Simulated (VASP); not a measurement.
# N (P6_3/mmc) in VASP: notebook, part 2 of 3

VASP 6.6.1. Earlier steps stand in the parts before.

**3. Single point, PBE+D3(BJ) (25.82 Å³/atom)**

This run uses another cell than the first one, of 25.82 Å³/atom.

INCAR reads:

```
SYSTEM = N
  PREC = Accurate
  ENCUT = 520
  EDIFF = 1E-6
  ISMEAR = 0
  SIGMA = 0.02
  LREAL = .FALSE.
  LASPH = .TRUE.
  NELM = 80
  ALGO = Normal
  ISIF = 2
  LWAVE = .FALSE.
  LCHARG = .FALSE.
  GGA = PE
  IVDW = 12
  NBANDS = 18
```

KPOINTS reads:

```
regular mesh
0
G
  9 9 4
  0 0 0
```

POSCAR reads:

```
N
1.0
    3.9205800810      0.0000000000      0.0000000000
   -1.9602900405      3.3953219477      0.0000000000
    0.0000000000      0.0000000000      7.7592047219
N
4
Direct
    0.3333333333      0.6666666667      0.3210325455
    0.3333333333      0.6666666667      0.1789674545
    0.6666666667      0.3333333333      0.8210325455
    0.6666666667      0.3333333333      0.6789674545
```

Potentials or basis: VASP PAW PBE potentials, release 64 (N).

The run is started by

```
> cat potpaw_PBE.64/N/POTCAR > POTCAR
> mpirun -np 1 vasp_std > vasp.out
```

OUTCAR:

```text
SYSTEM = N
   PREC = Accurate
   ENCUT = 520
   EDIFF = 1E-6
   ISMEAR = 0
   LREAL = .FALSE.
   LASPH = .TRUE.
   NELM = 80
   ISIF = 2
   GGA = PE
   IVDW = 12
 IVDW          = 12

 ion  position               nearest neighbor table
   1  0.333  0.667  0.321-   2 1.10
   2  0.333  0.667  0.179-   1 1.10
   3  0.667  0.333  0.821-   4 1.10
   4  0.667  0.333  0.679-   3 1.10

  LATTYP: Found a hexagonal cell.
 ALAT       =     3.9205800810
 C/A-ratio  =     1.9790960933

  Lattice vectors:

 A1 = (   3.9205800810,   0.0000000000,   0.0000000000)
 A2 = (  -1.9602900405,   3.3953219477,   0.0000000000)
 A3 = (   0.0000000000,   0.0000000000,   7.7592047219)

Analysis of symmetry for initial positions (statically):
=====================================================================
 Subroutine PRICEL returns:
 Original cell was already a primitive cell.

 Routine SETGRP: Setting up the symmetry group for a
 hexagonal supercell.

 Subroutine GETGRP returns: Found 24 space group operations
 (whereof 12 operations were pure point group operations)
 out of a pool of 24 trial point group operations.

The static configuration has the point symmetry D_3d.
 The point group associated with its full space group is D_6h.

Analysis of symmetry for dynamics (positions and initial velocities):
=====================================================================
 Subroutine PRICEL returns:
 Original cell was already a primitive cell.

 Routine SETGRP: Setting up the symmetry group for a
 hexagonal supercell.

 Subroutine GETGRP returns: Found 24 space group operations
 (whereof 12 operations were pure point group operations)
 out of a pool of 24 trial point group operations.

The dynamic configuration has the point symmetry D_3d.
 The point group associated with its full space group is D_6h.

 Subroutine INISYM returns: Found 24 space group operations
 (whereof 12 operations are pure point group operations),
 and found     1 'primitive' translations

----------------------------------------------------------------------------------------

                                     Primitive cell

  volume of cell :     103.2877

  direct lattice vectors                    reciprocal lattice vectors
     3.920580081  0.000000000  0.000000000     0.255064296  0.147261440  0.000000000
    -1.960290041  3.395321948  0.000000000     0.000000000  0.294522880  0.000000000
     0.000000000  0.000000000  7.759204722     0.000000000  0.000000000  0.128879187

  length of vectors
     3.920580081  3.920580081  7.759204722     0.294522880  0.294522880  0.128879187

  position of ions in fractional coordinates (direct lattice)
     0.333333333  0.666666667  0.321032546
     0.333333333  0.666666667  0.178967454
     0.666666667  0.333333333  0.821032546
     0.666666667  0.333333333  0.678967454

  ion indices of the primitive-cell ions
   primitive index   ion index
                 1           1
                 2           2
                 3           3
                 4           4

----------------------------------------------------------------------------------------

 KPOINTS: regular mesh

Automatic generation of k-mesh.
 Grid dimensions read from file:
 generate k-points for:    9    9    4

 Generating k-lattice:

  Cartesian coordinates                     Fractional coordinates (reciprocal lattice)
     0.028340477  0.016362382  0.000000000     0.111111111  0.000000000  0.000000000
     0.000000000  0.032724764  0.000000000     0.000000000  0.111111111  0.000000000
     0.000000000  0.000000000  0.032219797     0.000000000  0.000000000  0.250000000

  Length of vectors
     0.032724764  0.032724764  0.032219797

  Shift w.r.t. Gamma in fractional coordinates (k-lattice)
     0.000000000  0.000000000  0.000000000

 Subroutine IBZKPT returns following result:
 ===========================================

 Found     36 irreducible k-points:

 Following reciprocal coordinates:
            Coordinates               Weight
  0.000000  0.000000  0.000000      1.000000
  0.111111  0.000000  0.000000      6.000000
  0.222222  0.000000  0.000000      6.000000
  0.333333  0.000000  0.000000      6.000000
  0.444444  0.000000  0.000000      6.000000
  0.111111  0.111111  0.000000      6.000000
[... 16 lines left out ...]
  0.333333  0.222222  0.250000     24.000000
  0.333333  0.333333  0.250000      4.000000
 [... further k-points ...]
   k-points           NKPTS =     36   k-points in BZ     NKDIM =     36   number of bands    NBANDS=     18
   number of dos      NEDOS =    301   number of ions     NIONS =      4
   total plane-waves  NPLWV =  54000
   dimension x,y,z NGX =    30 NGY =   30 NGZ =   60
   dimension x,y,z NGXF=    60 NGYF=   60 NGZF=  120
   ions per type =               4
   NGX,Y,Z   is equivalent  to a cutoff of  12.72, 12.72, 12.86 a.u.
   NGXF,Y,Z  is equivalent  to a cutoff of  25.44, 25.44, 25.71 a.u.
 SYSTEM =  N
   PREC   = accura    normal or accurate (medium, high low for compatibility)
   ISTART =      0    job   : 0-new  1-cont  2-samecut
   ICHARG =      2    charge: 1-file 2-atom 10-const
   ISPIN  =      1    spin polarized calculation?
   LNONCOLLINEAR =      F non collinear calculations
   LSORBIT =      F    spin-orbit coupling
   LASPH  =      T    aspherical Exc in radial PAW
   ENCUT  =  520.0 eV  38.22 Ry    6.18 a.u.   7.29  7.29 14.43*2*pi/ulx,y,z
   NELM   =     80;   NELMIN=  2; NELMDL= -5     # of ELM steps
   EDIFF  = 0.1E-05   stopping-criterion for ELM
   LREAL  =      F    real-space projection
   EDIFFG = 0.1E-04   stopping-criterion for IOM
   NSW    =      0    number of steps for IOM
   IBRION =     -1    ionic relax: 0-MD 1-quasi-New 2-CG
   NFREE  =      0    steps in history (QN), initial steepest desc. (CG)
   ISIF   =      2    stress and relaxation
   ISYM   =      2    0-nonsym 1-usesym 2-fastsym
   POTIM  = 0.5000    time-step for ionic-motion
   TEBEG  =    0.0;   TEEND  =   0.0 temperature during run
   PSTRESS=    0.0 pullay stress
   NELECT =      20.0000    total number of electrons
   NUPDOWN=      -1.0000    fix difference up-down
   EMIN   =  10.00;   EMAX   =-10.00  energy-range for DOS
   EFERMI =   0.00;   METHOD = LEGACY
   ISMEAR =     0;   SIGMA  =   0.02  broadening in eV -4-tet -1-fermi 0-gaus
   EFERMI_NEDOS =   21; number of points for ismear=-14 and -15
   IALGO  =     38    algorithm
   IMIX   =      4    mixing-type and parameters
     AMIX     =   0.40;   BMIX     =  1.00
     AMIX_MAG =   1.60;   BMIX_MAG =  1.00
  volume/ion in A,a.u.               =      25.82       174.25
  Fermi-wavevector in a.u.,A,eV,Ry     =   0.947113  1.789785 12.204750  0.897024
  Thomas-Fermi vector in A             =   2.075176
   LORBIT       =      0    0 simple, 1 ext, 2 COOP (PROOUT), +10 PAW based schemes
   GGA     = PE    functional components
   LHFCALC =     F    Hartree Fock is set to
   AEXX    =    0.0000 exact exchange contribution
   IVDW    =    12    specifies the selected vdW correction
   LEPSILON=     F    determine dielectric tensor
   LRPA    =     F    only Hartree local field effects (RPA)
 non-spin polarized calculation
 Gauss-broadening in eV      SIGMA  =   0.02
  energy-cutoff  :      520.00
  volume of cell :      103.29
 maximum number of plane-waves:      2807
 NGX is ok and might be reduce to    30

 number of electron      20.0000004 magnetization

 Free energy of the ion-electron system (eV)
  ---------------------------------------------------
  ext. energy  EPLUGINS =         0.00000000
  ---------------------------------------------------
  free energy    TOTEN  =       -33.30437252 eV

  energy without entropy =      -33.30437252  energy(sigma->0) =      -33.30437252

 E-fermi :  -6.7562     XC(G=0):  -5.9699

 val. band max:       -6.8932336128   @ k =   0.1111   0.1111   0.0000
 cond. band min:       0.3875452707   @ k =   0.4444   0.1111   0.0000
 fundamental gap:      7.2807788834
 Fermi energy:        -6.7561933610

 k-point     1 :       0.0000    0.0000    0.0000
  band No.  band energies     occupation
      1     -25.3556      2.00000
      2     -25.3431      2.00000
      3     -10.7889      2.00000
      4     -10.2483      2.00000
      5      -8.4266      2.00000
      6      -8.4266      2.00000
[... 481 lines left out ...]
      5      -8.7438      2.00000
      6      -8.7020      2.00000
[... 10 lines left out ...]
     17       6.2792      0.00000
     18       6.9802      0.00000

 [... further k-points ...]

------------------------ aborting loop because EDIFF is reached ----------------------------------------

 Edisp (eV)   -0.17970

 E8    (eV) :    -0.0411

  FORCE on cell =-STRESS in cart. coord.  units (eV):
  Direction    XX          YY          ZZ          XY          YZ          ZX
  --------------------------------------------------------------------------------------
  -------------------------------------------------------------------------------------
  Total      -0.21639    -0.21639     3.51196     0.00000     0.00000     0.00000
  in kB      -3.35656    -3.35656    54.47680     0.00000     0.00000     0.00000
  external pressure =       15.92 kB  Pullay stress =        0.00 kB

 VOLUME and BASIS-vectors are now :
 -----------------------------------------------------------------------------
  energy-cutoff  :      520.00
  volume of cell :      103.29
      direct lattice vectors                 reciprocal lattice vectors
     3.920580081  0.000000000  0.000000000     0.255064296  0.147261440  0.000000000
    -1.960290041  3.395321948  0.000000000     0.000000000  0.294522880  0.000000000
     0.000000000  0.000000000  7.759204722     0.000000000  0.000000000  0.128879187

 POSITION                                       TOTAL-FORCE (eV/Angst)
 -----------------------------------------------------------------------------------
     -0.00000      2.26355      2.49096         0.000000      0.000000      1.733817
     -0.00000      2.26355      1.38865         0.000000      0.000000     -1.733817
      1.96029      1.13177      6.37056        -0.000000      0.000000      1.733817
      1.96029      1.13177      5.26825        -0.000000      0.000000     -1.733817
 -----------------------------------------------------------------------------------
    total drift:                               -0.000000      0.000000      0.000000

  FREE ENERGIE OF THE ION-ELECTRON SYSTEM (eV)
  ---------------------------------------------------
  free  energy   TOTEN  =       -33.4840706809 eV

  energy  without entropy=      -33.4840706809  energy(sigma->0) =      -33.48407068
```

stdout:

```text
POSCAR found type information on POSCAR N
 POSCAR found :  1 types and       4 ions
 scaLAPACK will be used
 LDA part: xc-table for (Slater+PW92), standard interpolation
 POSCAR, INCAR and KPOINTS ok, starting setup
 FFT: planning ... GRIDC
 FFT: planning ... GRID_SOFT
 FFT: planning ... GRID
 WAVECAR not read
 entering main loop
```

It took 1.8 min on 1 thread of Intel Xeon 8259CL, shared host; peak memory 0.24 GiB.

What came out:

| Quantity | Value |
| --- | --- |
| Free energy | -33.4841 eV |
| Pressure | 1.6 GPa |
| Largest force | 1.734 eV/Å |
| Band gap on the k mesh | 7.28 eV (least direct gap 7.35 eV) |
| Dispersion energy per atom | -0.045 eV |

Forces on the atoms (eV/Å):
```
N    0.000  0.000  1.734
N    0.000  0.000 -1.734
N    0.000  0.000  1.734
N    0.000  0.000 -1.734
```

Caveat: the standard files for N, O and F lose accuracy on very short bonds; the stress differs along the axes, from -0 to 5 GPa; forces of over 1 eV/Å act on the atoms, so gaps and moduli don't describe the material at rest. A k mesh can miss the band edges.

(Part 2 of 3 ends here.)
